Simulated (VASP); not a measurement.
The system is BaS.

```xyz
2
Lattice="0.0000 3.1755 3.2260 3.1755 0.0000 3.2260 3.1755 3.1755 0.0000" Properties=species:S:1:pos:R:3 pbc="T T T"
Ba    0.0000    0.0000    0.0000
S     3.1755    3.1755    3.2260
```

This cell differs from its parent crystal: epitaxial xy strain -1.1%.

Base run:

| Property | Result |
| --- | --- |
| Program | VASP 6.6.1 |
| Functional | PBE |
| Potentials or basis | VASP PAW PBE potentials, release 64 (Ba_sv, S) |
| Cutoff | 520 eV |
| k mesh | 8 × 8 × 8 |
| Occupations | fermi-dirac, width 0.02 eV |
| Spin | no spin polarisation |

Its results: band gap on the k mesh 2.08 eV (least direct gap 2.22 eV); pressure 1.5 GPa.

Q: The run is repeated on the same cell with these changes: functional from PBE to r2SCAN; occupations from fermi-dirac, width 0.02 eV to gaussian, width 0.01 eV. What comes out?

A: Band gap on the k mesh 2.44 eV (least direct gap 2.57 eV); pressure 1.5 GPa.

Caveats: spin-orbit coupling is left out, which moves the levels of the heavy elements; the PAW data sets were made with another functional, which shifts forces and pressure a little (at least some runs).

A k mesh can miss the band edges.

Wall time of the runs with 2 atoms in the input: PBE single point, 2 min; r2SCAN single point, 8.5 min. They ran on one MPI rank of virtual AMD Turin. Launch command: `mpirun -np 1 vasp_std > vasp.out`. The times give a sense of scale, and aren't a controlled comparison. The hosts were shared with other jobs, which can slow a run.
